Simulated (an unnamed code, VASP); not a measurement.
**AlN: VASP beside the unnamed code**

The input POSCAR:

```
AlN
1.0
   -3.1110021516      0.0000000000      0.0000000000
   -1.5555010758     -2.6942068945      0.0000000000
   -0.6222004303      0.0000000000      9.9560000000
Al N
4 4
Direct
    0.1525833333      0.3333333333      0.9037500000
    0.2525833333      0.3333333333      0.4037500000
    0.6359166667      0.6666666667      0.1537500000
    0.5359166667      0.6666666667      0.6537500000
    0.3140833333      0.3333333333      0.0962500000
    0.2140833333      0.3333333333      0.5962500000
    0.5974166667      0.6666666667      0.3462500000
    0.4974166667      0.6666666667      0.8462500000
```

File INCAR.step1:

```
PREC = Accurate
ENCUT = 520
ISMEAR = 0
SIGMA = 0.05
LREAL = F
LASPH = T
NELM = 60
NBANDS = 26
GGA = PE
ALGO = Normal
EDIFF = 1E-4
LWAVE = T
LCHARG = F
```

File INCAR.step2:

```
PREC = Accurate
ENCUT = 520
EDIFF = 1E-7
ISMEAR = 0
SIGMA = 0.05
LREAL = F
LASPH = T
NELM = 60
ALGO = Normal
ISIF = 2
LWAVE = F
LCHARG = T
METAGGA = R2SCAN
LMIXTAU = T
LELF = T
LVHAR = T
NBANDS = 26
ISTART = 1
```

Contents of KPOINTS:

```
regular mesh
0
Gamma
  8 8 3
```

Input for the unnamed code:

```yaml
crystal:
  lattice:
    - [-3.1110021516, 0.0, 0.0]
    - [-1.5555010758, -2.6942068945, 0.0]
    - [-0.6222004303, 0.0, 9.956]
  atoms:
    - { symbol: Al, position: [0.1525833333, 0.3333333333, 0.90375] }
    - { symbol: Al, position: [0.2525833333, 0.3333333333, 0.40375] }
    - { symbol: Al, position: [0.6359166667, 0.6666666667, 0.15375] }
    - { symbol: Al, position: [0.5359166667, 0.6666666667, 0.65375] }
    - { symbol: "N", position: [0.3140833333, 0.3333333333, 0.09625] }
    - { symbol: "N", position: [0.2140833333, 0.3333333333, 0.59625] }
    - { symbol: "N", position: [0.5974166667, 0.6666666667, 0.34625] }
    - { symbol: "N", position: [0.4974166667, 0.6666666667, 0.84625] }
basis:
  ecutwfc: 500
kpoints:
  mp_grid: { grid: [8, 8, 3] }
hamiltonian:
  xc: r2scan
scf:
  occupations: { method: gaussian, width: 0.05 }
output:
  forces: true
  stress: true
  eigenvalues: true
```

Alike in both runs: task single point; functional r2SCAN; k mesh 8 × 8 × 3; occupations gaussian, width 0.05 eV; no spin polarisation.

|  | VASP | unnamed code |
| --- | --- | --- |
| version | VASP 6.6.1 | unnamed code |
| potentials or method | VASP PAW PBE potentials, release 64 (Al, N) | scalar-relativistic, plane waves, PAW |
| plane-wave cutoff (eV) | 520 | 500 |
| valence electrons in the cell | 32 | 32 |

|  | VASP | unnamed code | unnamed code less VASP |
| --- | --- | --- | --- |
| gap on the k mesh at the Fermi level (eV) | 4.41 | 4.37 | -0.037 |
| least direct gap on the mesh (eV) | 4.41 | 4.37 | -0.037 |
| pressure (GPa) | -1.5 | -1.1 | +0.39 |
| traceless stress, the component that is largest in VASP (GPa) | 6.39 | 6.35 | -0.036 |
| rms of the force components (eV/Å) | 0.413 | 0.411 | -0.0021 |

VASP's potentials were made for PBE, not for r2SCAN. Atom by atom the forces differ by 0.003 eV/Å (rms over components).

How long it took:

- unnamed code: 38 s of wall time on 2 threads of an Intel Xeon at 2.5 GHz (Skylake/Cascade Lake), started by `dft run input.yaml --threads 2 --pin off --max-ram 5120MiB --backend cpu --events-out ev --progress --plain --runs-dir out`.

Each run was timed once on a shared host, so it is rough. A time includes anything else that the run computed. The unnamed code was a development build. These times show the scale of the cost.
